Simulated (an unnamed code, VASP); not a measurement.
# Two plane-wave programs on SiF

Contents of POSCAR:

```
SiF
1.0
    1.3386000000      0.7728400000      3.8983100000
   -1.3386000000      0.7728400000      3.8983100000
    0.0000000000     -1.5456800000      3.8983100000
Si F
1 1
Direct
    0.5000000000      0.5000000000      0.5000000000
    0.0000000000      0.0000000000      0.0000000000
```

Contents of INCAR.step1:

```
SYSTEM = SiF
ALGO     = Normal         ! electronic algorithm
EDIFF    = 1E-5           ! SCF threshold, eV
ENCUT    = 520            ! plane-wave cutoff, eV
GGA      = PE             ! functional
ISIF     = 2              ! what is computed and relaxed
ISMEAR   = -1             ! smearing method
LASPH    = .TRUE.         ! aspherical terms in the spheres
LCHARG   = .FALSE.        ! write CHGCAR
LREAL    = .FALSE.        ! projectors in reciprocal space
LWAVE    = .TRUE.         ! write WAVECAR
NBANDS   = 12             ! bands
NELM     = 100            ! most SCF steps
PREC     = Accurate       ! precision mode
SIGMA    = 0.05           ! smearing width, eV
```

File INCAR.step2:

```
SYSTEM = SiF
AEXX     = 0.25           ! exact-exchange fraction
ALGO     = Normal         ! electronic algorithm
EDIFF    = 1E-6           ! SCF threshold, eV
ENCUT    = 520            ! plane-wave cutoff, eV
GGA      = PE             ! functional
ISIF     = 2              ! what is computed and relaxed
ISMEAR   = -1             ! smearing method
ISTART   = 1            
LASPH    = .TRUE.         ! aspherical terms in the spheres
LCHARG   = .FALSE.        ! write CHGCAR
LHFCALC  = .TRUE.         ! exact exchange
LREAL    = .FALSE.        ! projectors in reciprocal space
LWAVE    = .FALSE.        ! write WAVECAR
NBANDS   = 12             ! bands
NELM     = 100            ! most SCF steps
PREC     = Accurate       ! precision mode
PRECFOCK = Normal       
SIGMA    = 0.05           ! smearing width, eV
```

KPOINTS

```
k-points
0
G
  6 6 6
  0 0 0
```

File input.yaml:

```yaml
crystal:
  lattice:
    - [1.3386, 0.77284, 3.89831]
    - [-1.3386, 0.77284, 3.89831]
    - [0.0, -1.54568, 3.89831]
  atoms:
    - { symbol: Si, position: [0.5, 0.5, 0.5] }
    - { symbol: F, position: [0.0, 0.0, 0.0] }
hamiltonian:
  xc: pbe0
  pseudopotentials: { kind: paw }
kpoints:
  mp_grid: { grid: [6, 6, 6] }
scf:
  occupations: { method: fermi_dirac, width: 0.05 }
output:
  forces: true
  stress: true
  eigenvalues: true
  write_density: true
  write_potential: true
  elf: true
  volumetric_format: npy
```

Alike in both runs: task single point; functional PBE0; k mesh 6 × 6 × 6; occupations fermi-dirac, width 0.05 eV; no spin polarisation.

|  | VASP | unnamed code |
| --- | --- | --- |
| version | VASP 6.6.1 | unnamed code |
| potentials or method | VASP PAW PBE potentials, release 64 (Si, F) | unnamed-code PAW |
| plane-wave cutoff (eV) | 520 | 420 |
| valence electrons in the cell | 11 | 11 |

|  | VASP | unnamed code | unnamed code less VASP |
| --- | --- | --- | --- |
| gap on the k mesh at the Fermi level (eV) | none | none | - |
| pressure (GPa) | -3.3 | -3.1 | +0.24 |
| traceless stress, the component that is largest in VASP (GPa) | -0.26 | -0.32 | -0.060 |

A gap of «none» marks a metal or a gap that the smearing closes.

The k mesh is coarse, so the values compare programs but aren't converged.

Run times:

- unnamed code: 22 s of wall time on 1 NVIDIA H100 GPU, with 2 threads of an AMD EPYC 7R13 (Zen 3).

Each time is that of a single run on a shared host, so it is rough. A time includes anything else that the run computed. The unnamed code was a development build.
